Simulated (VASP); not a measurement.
Here is a VASP 6.6.1 calculation.

INCAR

```
PREC = Accurate ; ENCUT = 520
EDIFF = 1E-7 ; ISMEAR = 0
SIGMA = 0.15 ; LREAL = F
LASPH = T ; NELM = 60
ALGO = Fast ; ISIF = 2
LWAVE = F ; LCHARG = F
GGA = PE ; NBANDS = 12
```

The input KPOINTS:

```
Automatic mesh
0
Gamma
  20 20 20
```

The input POSCAR:

```
Ag
1.0
    0.0000000000      2.0737465000      1.9818070000
    2.0737465000      0.0000000000      1.9818070000
    2.0737465000      2.0737465000      0.0000000000
Ag
1
Direct
    0.0000000000      0.0000000000      0.0000000000
```

Potentials or basis: VASP PAW PBE potentials, release 64 (Ag).

Command:

```bash
$ cat potpaw_PBE.64/Ag/POTCAR > POTCAR
$ mpirun -np 1 vasp_std > vasp.out
```

Q: Estimate the band gap on the k mesh.

A: Zero (an odd number of electrons rules out a gap without spin polarisation).

Q: Predict the pressure.

A: 4.7 GPa.

Stress tensor (GPa, compression positive):
```
4.16 0.00 0.00
0.00 4.16 0.00
0.00 0.00 5.78
```

Caveat: the cell differs from its parent crystal (strain +0.015 along x and y, -0.030 along z); the cell stands under pressure.

Cost: the PBE single point behind this took 44 s on one MPI rank of Intel Xeon 6975P-C (Granite Rapids). The host was shared with other jobs, which can slow a run.
